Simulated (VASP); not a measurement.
# NaF in VASP: a series of runs

NaF is run at these levels: PBE; tasks: single point.

Everything below comes from runs of VASP 6.6.1. Logs are shortened: lines on timing, memory, paths and dates and some standing lists are left out, and cuts for length are marked.

### 1 The cell of the first run

The cell holds a slab with vacuum, 8 atoms: a = 3.158 Å, b = 3.196 Å, c = 24.178 Å, α = 90.00°, β = 90.00°, γ = 61.94°.

### 2 Single point, PBE

File INCAR:

```
SYSTEM = NaF
ALGO = Normal
EDIFF = 1E-6
ENCUT = 520
GGA = PE
GGA_COMPAT = .FALSE.
ISIF = 2
ISMEAR = -1
LASPH = .TRUE.
LCHARG = .FALSE.
LREAL = .FALSE.
LWAVE = .FALSE.
NBANDS = 38
NELM = 120
NELMDL = -8
PREC = Accurate
SIGMA = 0.05
```

File KPOINTS:

```
k-points
0
G
  5 5 1
  0 0 0
```

File POSCAR:

```
NaF
1.0
    3.1575180000      0.0000000000      0.0000000000
    1.5033550000      2.8200950000      0.0000000000
    0.0000000000      0.0000000000     24.1782041200
Na F
4 4
Direct
    0.1207225752      0.0720231056      0.3058372724
    0.3812370100      0.3515878011      0.4114491693
    0.7782062842      0.6438190912      0.5166490008
    0.1415290315      0.9385690908      0.6317451836
    0.7857683244      0.7002799551      0.3584208305
    0.0577304178      0.0573551600      0.4700892566
    0.4776451821      0.2919887451      0.5807548373
    0.8360667140      0.5670798324      0.6888329223
```

Potentials or basis: VASP PAW PBE potentials, release 64 (Na_pv, F).

Started as:

```
$ cat potpaw_PBE.64/Na_pv/POTCAR potpaw_PBE.64/F/POTCAR > POTCAR
$ mpirun -np 1 vasp_std > vasp.out
```

OUTCAR:

```text
SYSTEM = NaF
   EDIFF = 1E-6
   ENCUT = 520
   GGA = PE
   ISIF = 2
   ISMEAR = -1
   LASPH = .TRUE.
   LREAL = .FALSE.
   NELM = 120
   NELMDL = -8
   PREC = Accurate

 ion  position               nearest neighbor table
   1  0.121  0.072  0.306-   5 2.18   5 2.26   5 2.31
   2  0.381  0.352  0.411-   5 2.11   6 2.20   5 2.26
   3  0.778  0.644  0.517-   6 2.00   6 2.21   6 2.32
   4  0.142  0.939  0.632-   7 2.20   7 2.23   8 2.25   7 2.25   8 2.31
   5  0.786  0.700  0.358-   2 2.11   1 2.18   1 2.26   2 2.26   1 2.31
   6  0.058  0.057  0.470-   3 2.00   2 2.20   3 2.21   3 2.32
   7  0.478  0.292  0.581-   4 2.20   4 2.23   4 2.25
   8  0.836  0.567  0.689-   4 2.25   4 2.31

  LATTYP: Found a simple monoclinic cell.
 ALAT       =     3.1575180000
 B/A-ratio  =     7.6573448259
 C/A-ratio  =     1.0121178575
 COS(beta)  =    -0.4704187503

  Lattice vectors:

 A1 = (   3.1575180000,   0.0000000000,   0.0000000000)
 A2 = (   0.0000000000,   0.0000000000,  24.1782041200)
 A3 = (  -1.5033550000,  -2.8200950000,   0.0000000000)

Analysis of symmetry for initial positions (statically):
=====================================================================
 Subroutine PRICEL returns:
 Original cell was already a primitive cell.

 Routine SETGRP: Setting up the symmetry group for a
 simple monoclinic supercell.

 Subroutine GETGRP returns: Found  1 space group operations
 (whereof  1 operations were pure point group operations)
 out of a pool of  4 trial point group operations.

The static configuration has the point symmetry C_1 .

Analysis of symmetry for dynamics (positions and initial velocities):
=====================================================================
 Subroutine PRICEL returns:
 Original cell was already a primitive cell.

 Routine SETGRP: Setting up the symmetry group for a
 simple monoclinic supercell.

 Subroutine GETGRP returns: Found  1 space group operations
 (whereof  1 operations were pure point group operations)
 out of a pool of  4 trial point group operations.

The dynamic configuration has the point symmetry C_1 .

 Subroutine INISYM returns: Found  1 space group operations
 (whereof  1 operations are pure point group operations),
[... 95 lines left out ...]
   NELM   =    120;   NELMIN=  2; NELMDL= -8     # of ELM steps
   EDIFF  = 0.1E-05   stopping-criterion for ELM
   LREAL  =      F    real-space projection
   EDIFFG = 0.1E-04   stopping-criterion for IOM
   NSW    =      0    number of steps for IOM
   IBRION =     -1    ionic relax: 0-MD 1-quasi-New 2-CG
   NFREE  =      0    steps in history (QN), initial steepest desc. (CG)
   ISIF   =      2    stress and relaxation
   ISYM   =      2    0-nonsym 1-usesym 2-fastsym
   POTIM  = 0.5000    time-step for ionic-motion
   TEBEG  =    0.0;   TEEND  =   0.0 temperature during run
   PSTRESS=    0.0 pullay stress
   NELECT =      56.0000    total number of electrons
   NUPDOWN=      -1.0000    fix difference up-down
   EMIN   =  10.00;   EMAX   =-10.00  energy-range for DOS
   EFERMI =   0.00;   METHOD = LEGACY
   ISMEAR =    -1;   SIGMA  =   0.05  broadening in eV -4-tet -1-fermi 0-gaus
   EFERMI_NEDOS =   21; number of points for ismear=-14 and -15
   IALGO  =     38    algorithm
   IMIX   =      4    mixing-type and parameters
     AMIX     =   0.40;   BMIX     =  1.00
     AMIX_MAG =   1.60;   BMIX_MAG =  1.00
  volume/ion in A,a.u.               =      26.91       181.61
  Fermi-wavevector in a.u.,A,eV,Ry     =   1.045024  1.974809 14.858587  1.092075
  Thomas-Fermi vector in A             =   2.179802
   LORBIT       =      0    0 simple, 1 ext, 2 COOP (PROOUT), +10 PAW based schemes
   GGA     = PE    functional components
   LHFCALC =     F    Hartree Fock is set to
   AEXX    =    0.0000 exact exchange contribution
   IVDW    =     0    specifies the selected vdW correction
   LEPSILON=     F    determine dielectric tensor
   LRPA    =     F    only Hartree local field effects (RPA)
 non-spin polarized calculation
  energy-cutoff  :      520.00
  volume of cell :      215.29
 maximum number of plane-waves:      5843
   NGX = 11   NGY = 11   NGZ = 89

 number of electron      55.9999977 magnetization

 Free energy of the ion-electron system (eV)
  ---------------------------------------------------
  ext. energy  EPLUGINS =         0.00000000
  ---------------------------------------------------
  free energy    TOTEN  =       -30.06899729 eV

  energy without entropy =      -30.01669611  energy(sigma->0) =      -30.04284670

 E-fermi :  -3.2807     XC(G=0):  -4.8894

 val. band max:       -3.2883217237   @ k =   0.2000   0.0000   0.0000
 cond. band min:      -3.2630079400   @ k =   0.0000   0.2000   0.0000
 fundamental gap:      0.0253137837
 Fermi energy:        -3.2806853770

 k-point     1 :       0.0000    0.0000    0.0000
  band No.  band energies     occupation
      1     -28.7747      2.00000
      2     -28.2260      2.00000
      3     -28.2116      2.00000
      4     -27.8714      2.00000
      5     -27.2872      2.00000
      6     -27.1422      2.00000
[... 522 lines left out ...]
     37       6.9214      0.00000
     38       7.3059      0.00000

------------------------ aborting loop because EDIFF is reached ----------------------------------------

  FORCE on cell =-STRESS in cart. coord.  units (eV):
  Direction    XX          YY          ZZ          XY          YZ          ZX
  --------------------------------------------------------------------------------------
  -------------------------------------------------------------------------------------
  Total        4.0147194      4.8689220      2.6141104      0.1341070      1.3684402      0.1745613
  in kB       29.8766685     36.2334585     19.4536410      0.9979951     10.1836343      1.2990474
  external PRESSURE =      28.5212560 kB  Pullay stress =       0.0000000 kB

 VOLUME and BASIS-vectors are now :
 -----------------------------------------------------------------------------
  energy-cutoff  :      520.00
  volume of cell :      215.29
      direct lattice vectors                 reciprocal lattice vectors
     3.157518000  0.000000000  0.000000000     0.316704450 -0.168830914  0.000000000
     1.503355000  2.820095000  0.000000000     0.000000000  0.354597983  0.000000000
     0.000000000  0.000000000 24.178204120     0.000000000  0.000000000  0.041359565

 POSITION                                       TOTAL-FORCE (eV/Angst)
 -----------------------------------------------------------------------------------
      0.48946      0.20311      7.39460        -0.093864     -0.194178     -0.525985
      1.73232      0.99151      9.94810         0.620104      0.019096      0.865556
      3.42509      1.81563     12.49164        -0.082688      0.830981      2.089900
      1.85788      2.64685     15.27446         0.084607     -0.035561      1.084075
      3.53385      1.97486      8.66597        -0.363680      0.291777     -0.311443
      0.26851      0.16175     11.36591        -0.017494     -1.012560     -1.549859
      1.94714      0.82344     14.04161        -0.091537     -0.032009     -1.308187
      3.49242      1.59922     16.65474        -0.055446      0.132454     -0.344058
 -----------------------------------------------------------------------------------
    total drift:                               -0.000078     -0.001014      0.003003

  FREE ENERGIE OF THE ION-ELECTRON SYSTEM (eV)
  ---------------------------------------------------
  free  energy   TOTEN  =       -30.0689972887 eV

  energy  without entropy=      -30.0166961098  energy(sigma->0) =      -30.04284670
```

OSZICAR:

```text
N       E                     dE             d eps       ncg     rms          rms(c)
DAV:   1     0.656404075356E+03    0.65640E+03   -0.29555E+04  1060   0.149E+03
DAV:   2     0.458378906369E+02   -0.61057E+03   -0.58715E+03  1088   0.429E+02
DAV:   3    -0.344057256020E+02   -0.80244E+02   -0.79588E+02  1176   0.173E+02
DAV:   4    -0.369187974248E+02   -0.25131E+01   -0.25078E+01  1130   0.349E+01
[... 23 lines left out ...]
DAV:  28    -0.300689903217E+02   -0.88472E-05   -0.71512E-07   810   0.449E-03    0.126E-02
DAV:  29    -0.300689934132E+02   -0.30915E-05   -0.54524E-07   778   0.358E-03    0.697E-04
DAV:  30    -0.300689952454E+02   -0.18322E-05   -0.67611E-08   802   0.135E-03    0.269E-03
DAV:  31    -0.300689966684E+02   -0.14229E-05   -0.96524E-08   730   0.117E-03    0.107E-03
DAV:  32    -0.300689972887E+02   -0.62035E-06   -0.11767E-08   754   0.540E-04
   1 F= -.30068997E+02 E0= -.30042847E+02  d E =-.523012E-01
```

It took 3 min on 1 thread of Intel Xeon 8481C, shared host; peak memory 0.34 GiB.

What came out:

```
Free energy            : -30.0690 eV
Largest force          : 2.251 eV/Å
Band gap on the k mesh : zero (bands 28 and 29 overlap by 0.07 eV)
```

Forces in eV/Å, atoms in the order of the input:
```
Na  -0.094 -0.194 -0.526
Na   0.620  0.019  0.866
Na  -0.083  0.831  2.090
Na   0.085 -0.036  1.084
F   -0.364  0.292 -0.311
F   -0.017 -1.013 -1.550
F   -0.092 -0.032 -1.308
F   -0.055  0.132 -0.344
```

Caveat: the k points lie up to 0.45 Å⁻¹ apart; there is no dipole correction, which matters where the two faces differ.

### 3 Single point, PBE

File INCAR:

```
SYSTEM = NaF
PREC = Accurate
ENCUT = 520
EDIFF = 1E-6
ISMEAR = -1
SIGMA = 0.05
LREAL = .False.
LASPH = .True.
NELM = 120
ALGO = Normal
ISIF = 2
LWAVE = .False.
LCHARG = .False.
GGA = PE
NBANDS = 38
GGA_COMPAT = .False.
NELMDL = -8
```

File KPOINTS:

```
Automatic mesh
0
Gamma
  5 5 1
  0 0 0
```

File POSCAR:

```
NaF
1.0
    3.1575180000      0.0000000000      0.0000000000
    1.5033550000      2.8200950000      0.0000000000
    0.0000000000      0.0000000000     24.1782041200
Na F
4 4
Direct
    0.1389442265      0.0483412793      0.3059001803
    0.3717318793      0.3482989048      0.4191341073
    0.7789871148      0.6581267652      0.5206224556
    0.1357114235      0.9180584342      0.6411424489
    0.7752649439      0.7416604760      0.3549986574
    0.0931068317      0.0289848392      0.4612213936
    0.4648348024      0.3156524869      0.5761676480
    0.8195508345      0.5705488645      0.6801548584
```

Potentials or basis: VASP PAW PBE potentials, release 64 (Na_pv, F).

Started as:

```
$ cat potpaw_PBE.64/Na_pv/POTCAR potpaw_PBE.64/F/POTCAR > POTCAR
$ mpirun -np 1 vasp_std > vasp.out
```

Run time: 2.1 min. Hardware: 1 thread of Intel Xeon 8481C, shared host; peak memory 0.34 GiB.

It converged, with:

- Free energy: -30.5043 eV
- Largest force: 1.848 eV/Å
- Band gap on the k mesh: zero (bands 28 and 29 overlap by 0.01 eV)

Forces on the atoms (eV/Å):
```
Na  -0.141  0.221 -0.140
Na   1.397  0.697 -0.989
Na   0.059  0.109  1.306
Na   0.347  0.106 -0.422
F   -0.020 -0.296 -0.227
F   -1.193 -0.754  0.713
F   -0.139 -0.120 -0.876
F   -0.310  0.037  0.636
```

Levels at points of the mesh, in eV from the Fermi level:
| k point | band 26 | band 27 | band 28 | band 29 | band 30 | band 31 |
| --- | --- | --- | --- | --- | --- | --- |
| (0.00, 0.00, 0.00) | -0.64 | -0.35 | -0.02 | 0.02 | 2.95 | 4.32 |

Caveat: the k points lie up to 0.45 Å⁻¹ apart; there is no dipole correction, which matters where the two faces differ.

### 4 Single point, PBE

File INCAR:

```
SYSTEM = NaF
PREC     = Accurate       ! precision mode
ENCUT    = 520            ! plane-wave cutoff, eV
EDIFF    = 1E-6           ! SCF threshold, eV
ISMEAR   = -1             ! smearing method
SIGMA    = 0.05           ! smearing width, eV
LREAL    = .False.        ! projectors in reciprocal space
LASPH    = .True.         ! aspherical terms in the spheres
NELM     = 120            ! most SCF steps
ALGO     = Normal         ! electronic algorithm
ISIF     = 2              ! what is computed and relaxed
LWAVE    = .False.        ! write WAVECAR
LCHARG   = .False.        ! write CHGCAR
GGA      = PE             ! functional
NBANDS   = 38             ! bands
GGA_COMPAT= .False.      
NELMDL   = -8
```

File KPOINTS:

```
regular mesh
0
Gamma
  5 5 1
  0 0 0
```

File POSCAR:

```
NaF
1.0
    3.1575180000      0.0000000000      0.0000000000
    1.5033550000      2.8200950000      0.0000000000
    0.0000000000      0.0000000000     24.1782041200
Na F
4 4
Direct
    0.1493791158      0.0322669981      0.3054671457
    0.3901927214      0.3598580899      0.4236492069
    0.7786122165      0.6774633479      0.5292624273
    0.1367150478      0.9028617830      0.6490015107
    0.7686401931      0.7709321849      0.3504626298
    0.1044299074     -0.0214003429      0.4548573560
    0.4495434926      0.3342639166      0.5679573608
    0.7944165751      0.5735055025      0.6743601766
```

Started as:

```
$ cat potpaw_PBE.64/Na_pv/POTCAR potpaw_PBE.64/F/POTCAR > POTCAR
$ mpirun -np 1 vasp_std > vasp.out
```

It took 2.5 min on 1 thread of Intel Xeon 8481C, shared host; peak memory 0.34 GiB.

The run converged. Its results:

```yaml
Free_energy: -30.1803 eV
Largest_force: 1.887 eV/Å
Band_gap_on_the_k_mesh: 0.01 eV (least direct gap 0.05 eV)
```

Forces on the atoms (eV/Å):
```
Na  -0.138  0.610  0.006
Na   0.702 -1.005 -1.355
Na   0.119  0.024 -0.197
Na   0.098  0.550 -1.234
F    0.053 -0.702 -0.275
F   -0.590  1.082  1.429
F   -0.181 -0.065  0.390
F   -0.062 -0.495  1.237
```

Levels at points of the mesh, in eV from the valence-band top:
```tsv
k point	band 25	band 26	band 27	band 28	band 29	band 30	band 31	band 32
(0.00, 0.00, 0.00)	-0.44	-0.34	-0.26	-0.04	0.01	3.21	4.79	5.87
```

Caveat: the k points lie up to 0.45 Å⁻¹ apart; the smearing spreads over this small gap; there is no dipole correction, which matters where the two faces differ; semilocal functionals underestimate gaps, and a narrow one can read as zero.

### 5 Overview

| cell | gap on the mesh (eV) | largest force (eV/Å) |
| --- | --- | --- |
| as given, atomic positions A | none | 2.25 |
| as given, atomic positions B | none | 1.85 |
| as given, atomic positions C | 0.01 | 1.89 |

Alike in all rows: task single point; level PBE; potentials or basis VASP PAW PBE potentials, release 64 (Na_pv, F); no spin polarisation; k mesh 5 × 5 × 1; cutoff (eV) 520; smearing fermi-dirac 0.05 eV.

Caveats: all runs use coarse meshes; there is no dipole correction, which matters where the two faces differ; the smearing spreads over this small gap (at least some runs); semilocal functionals underestimate gaps, and a narrow one can read as zero (at least some runs).

Total energies depend on the potentials used, so only differences within one code and one set of settings carry meaning.

The gap in the log of VASP goes by the Fermi energy; the results here count the filled bands.